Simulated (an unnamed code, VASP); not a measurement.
## H4W12CO in VASP and in the unnamed code

```
CELL_PARAMETERS angstrom
5.47220 0.00000 0.00000
-1.82407 5.15924 0.00000
0.00000 0.00000 24.43933
ATOMIC_POSITIONS crystal
W 0.25000 0.25000 0.32734
W 0.25000 0.75000 0.32734
W 0.75000 0.25000 0.32734
W 0.75000 0.75000 0.32734
W 0.49939 0.49929 0.41621
W 0.50222 0.99841 0.41681
W 0.99839 0.50160 0.41675
W 0.00065 0.00038 0.41655
W 0.74948 0.74738 0.51013
W 0.75099 0.25176 0.50491
W 0.25092 0.75046 0.50503
W 0.25037 0.25019 0.50587
C 0.55324 0.73915 0.63776
O 0.77868 0.78721 0.60329
H 0.61570 0.78889 0.68027
H 0.44322 0.53228 0.63388
H 0.43203 0.85165 0.62336
H 0.87621 0.97511 0.60074
```

Alike in both runs: task single point; functional PBE; dispersion D3(BJ); k mesh 4 × 4 × 1; occupations gaussian, width 0.1 eV; no spin polarisation.

|  | VASP | unnamed code |
| --- | --- | --- |
| version | VASP 6.6.1 | unnamed code |
| potentials or method | VASP PAW PBE potentials, release 64 (W_sv, C, O, H) | scalar-relativistic, plane waves, PAW |
| plane-wave cutoff (eV) | 520 | 420 |
| valence electrons in the cell | 182 | 182 |

|  | VASP | unnamed code | unnamed code less VASP |
| --- | --- | --- | --- |
| gap on the k mesh at the Fermi level (eV) | none | none | - |
| rms of the force components (eV/Å) | 0.036 | 0.025 | -0.0107 |

Atom by atom the forces differ by 0.027 eV/Å (rms over components). A gap of «none» marks a metal or a gap that the smearing closes.

Neither program's run includes spin-orbit coupling.

Time and hardware:

- unnamed code: 9.7 s of wall time on 4 threads of an Intel Xeon 6975P-C (Granite Rapids), started by `dft run input.yaml --threads 4 --pin off --max-ram 12288MiB --backend cpu --events-out ev --progress --plain --runs-dir out`.

Each run was timed once on a host shared with other jobs, which can slow it. A run may also have computed things that aren't shown. The unnamed code was a development build.
